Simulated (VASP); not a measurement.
# WS2 in VASP: a series of runs

The runs below take WS2 through single point, relaxation of cell and atoms, with PBEsol+U, PBE+D4, PBE.

All numbers are computed with VASP 6.6.1; they aren't measurements. Logs are shortened: lines on timing, memory, paths and dates and some standing lists are left out, and cuts for length are marked.

## 1. The cell of the first run

Symmetry: R3m, No. 160, trigonal system. The conventional cell has a = 3.158 Å, b = 3.158 Å, c = 18.490 Å, α = 90.00°, β = 90.00°, γ = 120.00°. W (site symmetry 3m) has 6 S at 2.39 to 2.42 Å and 6 W at 3.16 Å within 3.2 Å. S (site symmetry 3m) has 3 W at 2.42 Å and 7 S at 3.13 to 3.16 Å within 3.2 Å. S (site symmetry 3m) has 3 W at 2.39 Å and 7 S at 3.13 to 3.16 Å within 3.2 Å.

## 2. Single point, PBEsol+U

Input file INCAR:

```
PREC = Accurate ; ENCUT = 520
EDIFF = 1E-6 ; ISMEAR = -1
SIGMA = 0.05 ; LREAL = F
LASPH = T ; NELM = 150
ALGO = Normal ; ISIF = 2
LWAVE = F ; LCHARG = F
LMAXMIX = 4 ; LDAU = T
LDAUTYPE = 2 ; LDAUL = 2 -1
LDAUU = 1 0 ; LDAUJ = 0 0
LDAUPRINT = 1 ; GGA = PS
NBANDS = 20
```

Input file KPOINTS:

```
Automatic mesh
0
Gamma
  10 10 10
```

Input file POSCAR:

```
WS2
1.0
    1.5790000000      0.9116360751      6.1633333333
   -1.5790000000      0.9116360751      6.1633333333
    0.0000000000     -1.8232721501      6.1633333333
W S
1 2
Direct
    0.0000000000      0.0000000000      0.0000000000
    0.5810000000      0.5810000000      0.5810000000
    0.7503000000      0.7503000000      0.7503000000
```

Potentials or basis: VASP PAW PBE potentials, release 64 (W_sv, S).

Started as:

```sh
> cat potpaw_PBE.64/W_sv/POTCAR potpaw_PBE.64/S/POTCAR > POTCAR
> mpirun -np 1 vasp_std > vasp.out
```

OUTCAR:

```text
PREC = Accurate
   ENCUT = 520
   EDIFF = 1E-6
   ISMEAR = -1
   LREAL = F
   LASPH = T
   NELM = 150
   ISIF = 2
   GGA = PS

 ion  position               nearest neighbor table
   1  0.000  0.000  0.000-   3 2.39   3 2.39   3 2.39   2 2.42   2 2.42   2 2.42
   2  0.581  0.581  0.581-   1 2.42   1 2.42   1 2.42
   3  0.750  0.750  0.750-   1 2.39   1 2.39   1 2.39

  LATTYP: Found a trigonal (rhomboedric) cell.
 ALAT       =     6.4273633094
 COS(alpha) =     0.8792940837

  Lattice vectors:

 A1 = (   1.5790000000,   0.9116360751,   6.1633333333)
 A2 = (  -1.5790000000,   0.9116360751,   6.1633333333)
 A3 = (   0.0000000000,  -1.8232721501,   6.1633333333)

Analysis of symmetry for initial positions (statically):
=====================================================================
 Subroutine PRICEL returns:
 Original cell was already a primitive cell.

 Routine SETGRP: Setting up the symmetry group for a
 trigonal (rhombohedral) supercell.

 Subroutine GETGRP returns: Found  6 space group operations
 (whereof  6 operations were pure point group operations)
 out of a pool of 12 trial point group operations.

The static configuration has the point symmetry C_3v.

Analysis of symmetry for dynamics (positions and initial velocities):
=====================================================================
 Subroutine PRICEL returns:
 Original cell was already a primitive cell.

 Routine SETGRP: Setting up the symmetry group for a
 trigonal (rhombohedral) supercell.

 Subroutine GETGRP returns: Found  6 space group operations
 (whereof  6 operations were pure point group operations)
 out of a pool of 12 trial point group operations.

The dynamic configuration has the point symmetry C_3v.

 Subroutine INISYM returns: Found  6 space group operations
 (whereof  6 operations are pure point group operations),
 and found     1 'primitive' translations

----------------------------------------------------------------------------------------

[... 143 lines left out ...]
  0.0000  0.0000  0.3649  0.0000  0.0000
  0.0020 -0.0000  0.0000  0.3333  0.0000
  0.0000  0.0020  0.0000  0.0000  0.3444

spin component  2

  0.3444  0.0000  0.0000  0.0020  0.0000
  0.0000  0.3333  0.0000 -0.0000  0.0020
  0.0000  0.0000  0.3649  0.0000  0.0000
  0.0020 -0.0000  0.0000  0.3333  0.0000
  0.0000  0.0020  0.0000  0.0000  0.3444

 occupancies and eigenvectors

  o =  0.3329  v = -0.1755  0.0000  0.0000  0.9845  0.0000  0.0000  0.0000  0.0000  0.0000  0.0000      0.0000  0.0000  0.0000  0.0000  0.0000  0.0000  0.0000  0.0000  0.0000  0.0000
  o =  0.3329  v =  0.0000  0.0000  0.0000  0.0000  0.0000 -0.1755  0.0000  0.0000  0.9845  0.0000      0.0000  0.0000  0.0000  0.0000  0.0000  0.0000  0.0000  0.0000  0.0000  0.0000
  o =  0.3329  v =  0.0000  0.9845  0.0000  0.0000 -0.1755  0.0000  0.0000  0.0000  0.0000  0.0000      0.0000  0.0000  0.0000  0.0000  0.0000  0.0000  0.0000  0.0000  0.0000  0.0000
  o =  0.3329  v =  0.0000  0.0000  0.0000  0.0000  0.0000  0.0000  0.9845  0.0000  0.0000 -0.1755      0.0000  0.0000  0.0000  0.0000  0.0000  0.0000  0.0000  0.0000  0.0000  0.0000
  o =  0.3447  v =  0.0000  0.0000  0.0000  0.0000  0.0000  0.0000  0.1755 -0.0000 -0.0000  0.9845      0.0000  0.0000  0.0000  0.0000  0.0000  0.0000  0.0000  0.0000  0.0000  0.0000
  o =  0.3447  v =  0.0000  0.1755 -0.0000 -0.0000  0.9845  0.0000  0.0000  0.0000  0.0000  0.0000      0.0000  0.0000  0.0000  0.0000  0.0000  0.0000  0.0000  0.0000  0.0000  0.0000
  o =  0.3447  v = -0.9845  0.0000 -0.0000 -0.1755 -0.0000  0.0000  0.0000  0.0000  0.0000  0.0000      0.0000  0.0000  0.0000  0.0000  0.0000  0.0000  0.0000  0.0000  0.0000  0.0000
  o =  0.3447  v =  0.0000  0.0000  0.0000  0.0000  0.0000 -0.9845  0.0000 -0.0000 -0.1755 -0.0000      0.0000  0.0000  0.0000  0.0000  0.0000  0.0000  0.0000  0.0000  0.0000  0.0000
  o =  0.3649  v =  0.0000  0.0000  1.0000 -0.0000  0.0000  0.0000  0.0000  0.0000  0.0000  0.0000      0.0000  0.0000  0.0000  0.0000  0.0000  0.0000  0.0000  0.0000  0.0000  0.0000
  o =  0.3649  v =  0.0000  0.0000  0.0000  0.0000  0.0000  0.0000  0.0000  1.0000 -0.0000  0.0000      0.0000  0.0000  0.0000  0.0000  0.0000  0.0000  0.0000  0.0000  0.0000  0.0000

 number of electron      26.0000001 magnetization

 Free energy of the ion-electron system (eV)
  ---------------------------------------------------
  ext. energy  EPLUGINS =         0.00000000
  ---------------------------------------------------
  free energy    TOTEN  =       -24.13355331 eV

  energy without entropy =      -24.13355294  energy(sigma->0) =      -24.13355312

 E-fermi :   7.9068     XC(G=0): -11.1171

 val. band max:        7.4384034695   @ k =   0.5000   0.5000   0.5000
 cond. band min:       8.4726889628   @ k =  -0.2000   0.2000   0.0000
 fundamental gap:      1.0342854933
 Fermi energy:         7.9067695606

 k-point     1 :       0.0000    0.0000    0.0000
  band No.  band energies     occupation
      1     -67.2999      2.00000
      2     -31.5591      2.00000
      3     -31.3810      2.00000
      4     -31.3810      2.00000
      5      -8.2496      2.00000
      6      -6.2267      2.00000
[... 541 lines left out ...]
     19      14.6936      0.00000
     20      15.8938      0.00000

 [... further k-points ...]

------------------------ aborting loop because EDIFF is reached ----------------------------------------

  FORCE on cell =-STRESS in cart. coord.  units (eV):
  Direction    XX          YY          ZZ          XY          YZ          ZX
  --------------------------------------------------------------------------------------
  -------------------------------------------------------------------------------------
  Total       -0.0299733     -0.0299733      0.3576842      0.0000000      0.0000000      0.0000000
  in kB       -0.9021405     -0.9021405     10.7656390      0.0000000      0.0000000      0.0000000
  external PRESSURE =       2.9871193 kB  Pullay stress =       0.0000000 kB

 VOLUME and BASIS-vectors are now :
 -----------------------------------------------------------------------------
  energy-cutoff  :      520.00
  volume of cell :       53.23
      direct lattice vectors                 reciprocal lattice vectors
     1.579000000  0.911636075  6.163333333     0.316656111  0.182821491  0.054083288
    -1.579000000  0.911636075  6.163333333    -0.316656111  0.182821491  0.054083288
     0.000000000 -1.823272150  6.163333333     0.000000000 -0.365642982  0.054083288

 POSITION                                       TOTAL-FORCE (eV/Angst)
 -----------------------------------------------------------------------------------
      0.00000      0.00000      0.00000         0.000000     -0.000000     -0.607241
      0.00000      0.00000     10.74269         0.000000      0.000000      0.263093
      0.00000      0.00000     13.87305         0.000000      0.000000      0.344148
 -----------------------------------------------------------------------------------
    total drift:                                0.000000     -0.000000     -0.000041

  FREE ENERGIE OF THE ION-ELECTRON SYSTEM (eV)
  ---------------------------------------------------
  free  energy   TOTEN  =       -24.1335533081 eV

  energy  without entropy=      -24.1335529395  energy(sigma->0) =      -24.13355312
```

It took 8.6 min on 1 thread of Intel Xeon 8259CL, shared host; peak memory 0.38 GiB.

What came out:

* Free energy: -24.1336 eV
* Pressure: 0.3 GPa
* Largest force: 0.607 eV/Å
* Band gap on the k mesh: 1.03 eV (least direct gap 2.23 eV)

Forces in eV/Å, atoms in the order of the input:
```
W    0.000  0.000 -0.607
S    0.000  0.000  0.263
S    0.000  0.000  0.344
```

Stress tensor (GPa, compression positive):
```
-0.09  0.00  0.00
 0.00 -0.09  0.00
 0.00  0.00  1.08
```

Eigenvalues of the final occupation matrices:
| site | spin | trace | eigenvalues |
| --- | --- | --- | --- |
| site 1 d | 1 | 1.72 | 0.33 0.33 0.34 0.34 0.36 |
| site 1 d | 2 | 1.72 | 0.33 0.33 0.34 0.34 0.36 |

Caveat: the PAW data sets were made with another functional, which shifts forces and pressure a little; spin-orbit coupling is left out, which moves the levels of the heavy elements.

## 3. Relaxation of cell and atoms, PBE+D4

Input file INCAR:

```
PREC = Accurate
ENCUT = 600
EDIFF = 1E-7
ISMEAR = -1
SIGMA = 0.05
LREAL = False
LASPH = True
NELM = 80
ALGO = Normal
ISIF = 3
LWAVE = False
LCHARG = False
GGA = PE
IVDW = 13
IBRION = 2
NSW = 60
EDIFFG = -0.01
```

Input file KPOINTS:

```
regular mesh
0
Gamma
  10 10 10
```

POSCAR is that of step 2.

Potentials or basis: VASP PAW PBE potentials, release 64 (W_sv, S).

Started as:

```sh
> cat potpaw_PBE.64/W_sv/POTCAR potpaw_PBE.64/S/POTCAR > POTCAR
> mpirun -np 1 vasp_std > vasp.out
```

OUTCAR:

```text
PREC = Accurate
   ENCUT = 600
   EDIFF = 1E-7
   ISMEAR = -1
   LREAL = False
   LASPH = True
   NELM = 80
   ISIF = 3
   GGA = PE
   IVDW = 13
   IBRION = 2
   NSW = 60
   EDIFFG = -0.01

 ion  position               nearest neighbor table
   1  0.000  0.000  0.000-   3 2.39   3 2.39   3 2.39   2 2.42   2 2.42   2 2.42
   2  0.581  0.581  0.581-   1 2.42   1 2.42   1 2.42
   3  0.750  0.750  0.750-   1 2.39   1 2.39   1 2.39

  LATTYP: Found a trigonal (rhomboedric) cell.
 ALAT       =     6.4273633094
 COS(alpha) =     0.8792940837

  Lattice vectors:

 A1 = (   1.5790000000,   0.9116360751,   6.1633333333)
 A2 = (  -1.5790000000,   0.9116360751,   6.1633333333)
 A3 = (   0.0000000000,  -1.8232721501,   6.1633333333)

Analysis of symmetry for initial positions (statically):
=====================================================================
 Subroutine PRICEL returns:
 Original cell was already a primitive cell.

 Routine SETGRP: Setting up the symmetry group for a
 trigonal (rhombohedral) supercell.

 Subroutine GETGRP returns: Found  6 space group operations
 (whereof  6 operations were pure point group operations)
 out of a pool of 12 trial point group operations.

The static configuration has the point symmetry C_3v.

Analysis of symmetry for dynamics (positions and initial velocities):
=====================================================================
 Subroutine PRICEL returns:
 Original cell was already a primitive cell.

 Routine SETGRP: Setting up the symmetry group for a
 trigonal (rhombohedral) supercell.

 Subroutine GETGRP returns: Found  6 space group operations
 (whereof  6 operations were pure point group operations)
 out of a pool of 12 trial point group operations.

The dynamic configuration has the point symmetry C_3v.

 Subroutine INISYM returns: Found  6 space group operations
 (whereof  6 operations are pure point group operations),
 and found     1 'primitive' translations

----------------------------------------------------------------------------------------

[... 113 lines left out ...]
     AMIX     =   0.40;   BMIX     =  1.00
     AMIX_MAG =   1.60;   BMIX_MAG =  1.00
  volume/ion in A,a.u.               =      17.74       119.74
  Fermi-wavevector in a.u.,A,eV,Ry     =   1.289266  2.436359 22.615687  1.662206
  Thomas-Fermi vector in A             =   2.421169
   LORBIT       =      0    0 simple, 1 ext, 2 COOP (PROOUT), +10 PAW based schemes
   GGA     = PE    functional components
   LHFCALC =     F    Hartree Fock is set to
   AEXX    =    0.0000 exact exchange contribution
   IVDW    =    13    specifies the selected vdW correction
   LEPSILON=     F    determine dielectric tensor
   LRPA    =     F    only Hartree local field effects (RPA)
 conjugate gradient relaxation of ions
 non-spin polarized calculation
  energy-cutoff  :      600.00
  volume of cell :       53.23
 maximum number of plane-waves:      1800
 NGX is ok and might be reduce to    54
   NGX = 25   NGY = 25   NGZ = 25

--------------------------------------- Ionic step        1  -------------------------------------------

 number of electron      25.9999999 magnetization

 Free energy of the ion-electron system (eV)
  ---------------------------------------------------
  ext. energy  EPLUGINS =         0.00000000
  ---------------------------------------------------
  free energy    TOTEN  =       -23.60779730 eV

  energy without entropy =      -23.60779705  energy(sigma->0) =      -23.60779718

------------------------ aborting loop because EDIFF is reached ----------------------------------------

  DFT-D4 for vdW energy calculation

  Edisp (eV):   -1.32705
[... 108 lines left out ...]
  FREE ENERGIE OF THE ION-ELECTRON SYSTEM (eV)
  ---------------------------------------------------
  free  energy   TOTEN  =       -24.9415880699 eV

  energy  without entropy=      -24.9415878380  energy(sigma->0) =      -24.94158795

[... ionic steps 4 to 10 ...]

--------------------------------------- Ionic step       11  -------------------------------------------

 number of electron      26.0000000 magnetization

------------------------ aborting loop because EDIFF is reached ----------------------------------------
[... 77 lines left out ...]
--------------------------------------- Ionic step       13  -------------------------------------------

 number of electron      26.0000000 magnetization

 Free energy of the ion-electron system (eV)
  ---------------------------------------------------
  ext. energy  EPLUGINS =         0.00000000
  ---------------------------------------------------
  free energy    TOTEN  =       -23.59748954 eV

  energy without entropy =      -23.59748902  energy(sigma->0) =      -23.59748928

 E-fermi :   8.1824     XC(G=0): -11.0616

 val. band max:        7.7325873903   @ k =   0.5000   0.5000   0.5000
 cond. band min:       8.7247705327   @ k =  -0.2000   0.2000   0.0000
 fundamental gap:      0.9921831424
 Fermi energy:         8.1823728505

 k-point     1 :       0.0000    0.0000    0.0000
  band No.  band energies     occupation
      1     -66.9566      2.00000
      2     -31.2128      2.00000
      3     -31.0370      2.00000
      4     -31.0370      2.00000
      5      -7.9744      2.00000
      6      -5.9420      2.00000
[... 457 lines left out ...]
      4     -31.1222      2.00000
      5      -6.1503      2.00000
      6      -5.5467      2.00000
[... 9 lines left out ...]
     16      10.8948      0.00000
     17      11.7205      0.00000

 [... further k-points ...]

------------------------ aborting loop because EDIFF is reached ----------------------------------------

  DFT-D4 for vdW energy calculation

  Edisp (eV):   -1.34702
[... 26 lines left out ...]
  FREE ENERGIE OF THE ION-ELECTRON SYSTEM (eV)
  ---------------------------------------------------
  free  energy   TOTEN  =       -24.9445110025 eV

  energy  without entropy=      -24.9445104799  energy(sigma->0) =      -24.94451074

 reached required accuracy - stopping structural energy minimisation
```

OSZICAR:

```text
N       E                     dE             d eps       ncg     rms          rms(c)
DAV:   1     0.213242845603E+03    0.21324E+03   -0.14459E+04  3944   0.169E+03
DAV:   2    -0.143916452237E+02   -0.22763E+03   -0.22344E+03  4835   0.406E+02
DAV:   3    -0.247766946168E+02   -0.10385E+02   -0.10325E+02  5127   0.792E+01
[... 131 lines left out ...]
DAV:   3    -0.235975048177E+02    0.46697E-04   -0.17393E-04  4061   0.817E-02    0.234E-02
DAV:   4    -0.235974918715E+02    0.12946E-04   -0.45995E-05  4158   0.483E-02    0.122E-02
DAV:   5    -0.235974906809E+02    0.11906E-05   -0.30049E-06  5057   0.135E-02    0.914E-03
DAV:   6    -0.235974896349E+02    0.10460E-05   -0.57997E-07  4188   0.575E-03    0.180E-03
DAV:   7    -0.235974895404E+02    0.94528E-07   -0.18261E-07  2146   0.286E-03
  13 F= -.24944511E+02 E0= -.24944511E+02  d E =-.944242E-04
```

CONTCAR:

```text
WS2
   1.00000000000000
     1.5795478420020201    0.9119523718268492    6.0680271767918113
    -1.5795478420020201    0.9119523718268492    6.0680271767918113
     0.0000000000000000   -1.8239047435552165    6.0680271767920386
  W               S
     1     2
Direct
     0.9993349892962096    0.9993349892962096    0.9993349892962097
     0.5795803691976307    0.5795803691976307    0.5795803691976308
     0.7523846415061657    0.7523846415061657    0.7523846415061652

  0.00000000E+00  0.00000000E+00  0.00000000E+00
  0.00000000E+00  0.00000000E+00  0.00000000E+00
  0.00000000E+00  0.00000000E+00  0.00000000E+00
```

Wall time 65 min (1 thread of Intel Xeon Platinum 8259CL at 2.50GHz (Skylake/Cascade Lake), shared host); peak memory 0.53 GiB.

What came out:

```yaml
Free_energy: -24.9445 eV
Relaxed_volume: 17.48 Å³/atom
Relaxed_cell: a = 6.336 Å, b = 6.336 Å, c = 6.336 Å, α = 28.87°, β = 28.87°, γ = 28.87°
Space_group_after_relaxing_to_0.1_Å: R3m (No. 160)
Energy_gained_by_relaxing: 3.2 meV/atom
Ionic_steps: 13
Pressure_after_relaxing: 0.0 GPa
Largest_force_after_relaxing: 0.009 eV/Å
Band_gap_on_the_k_mesh: 0.99 eV (least direct gap 2.23 eV)
Dispersion_energy_per_atom: -0.449 eV
```

Forces on the atoms (eV/Å):
```
W    0.000  0.000  0.009
S    0.000  0.000 -0.006
S    0.000  0.000 -0.003
```

Step by step:
```csv
step,energy change (eV),largest force (eV/Å),pressure (GPa),volume (Å³)
1,0.0000,0.6084,0.79,53.23
2,0.0092,0.8082,-2.34,53.90
3,-0.0067,0.0423,-0.51,53.49
4,-0.0069,0.1720,0.44,53.14
5,-0.0071,0.1034,0.05,53.29
6,-0.0077,0.0738,0.08,53.15
7,-0.0084,0.0274,0.13,52.92
8,-0.0084,0.0740,0.26,52.46
9,-0.0086,0.0324,0.20,52.69
10,-0.0090,0.0249,0.08,52.65
11,-0.0096,0.0468,-0.26,52.53
12,-0.0096,0.0242,0.14,52.40
13,-0.0097,0.0090,0.00,52.44
```

Final structure:
```
CELL_PARAMETERS angstrom
1.57955 0.91195 6.06803
-1.57955 0.91195 6.06803
0.00000 -1.82390 6.06803
ATOMIC_POSITIONS crystal
W 0.99933 0.99933 0.99933
S 0.57958 0.57958 0.57958
S 0.75238 0.75238 0.75238
```

Levels at points of the mesh, in eV from the valence-band top:
| k point | band 9 | band 10 | band 11 | band 12 | band 13 | band 14 | band 15 | band 16 | band 17 |
| --- | --- | --- | --- | --- | --- | --- | --- | --- | --- |
| (0.00, 0.00, 0.00) | -3.52 | -2.31 | -2.31 | -1.45 | -1.31 | 2.15 | 2.15 | 2.45 | 2.45 |
| (0.50, 0.00, 0.00) | -5.36 | -4.18 | -2.62 | -1.83 | -1.77 | 2.28 | 2.54 | 3.61 | 3.74 |
| (0.50, 0.50, 0.00) | -5.02 | -4.07 | -3.28 | -2.08 | -1.60 | 2.23 | 2.70 | 3.16 | 4.33 |
| (0.50, 0.50, 0.50) | -3.54 | -3.54 | -2.27 | -2.27 | 0.00 | 2.23 | 2.23 | 2.31 | 2.31 |

Caveat: spin-orbit coupling is left out, which moves the levels of the heavy elements.

(Part 1 of 2 ends here.)
